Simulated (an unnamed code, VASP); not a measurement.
**Two plane-wave programs on P**

```xyz
3
Lattice="1.7893 1.0331 8.6476 -1.7893 1.0331 8.6476 0.0000 -2.0661 8.6476" Properties=species:S:1:pos:R:3 pbc="T T T"
P     0.0000    0.0000    0.0000
P     0.0000    0.0000    5.7650
P     0.0000    0.0000   20.1778
```

Alike in both runs: task relaxation of cell and atoms; functional PBE; k mesh 6 × 6 × 6; occupations gaussian, width 0.1 eV; no spin polarisation.

|  | VASP | unnamed code |
| --- | --- | --- |
| version | VASP 6.6.1 | unnamed code |
| potentials or method | VASP PAW PBE potentials, release 64 (P) | scalar-relativistic, plane waves, PAW |
| plane-wave cutoff (eV) | 600 | 420 |
| valence electrons in the cell | 15 | 15 |

```csv
,VASP,unnamed code,unnamed code less VASP
"gap on the k mesh at the Fermi level, each at its own relaxed structure (eV)",none,none,-
relaxed volume (Å³/atom),14.52,14.58,+0.054
relaxed length of the cell vector where the two differ most in proportion (Å),7.044,7.057,+0.0132
```

A gap of «none» marks a metal or a gap that the smearing closes.

Noted on VASP's run: the volume moved by over 15 %.
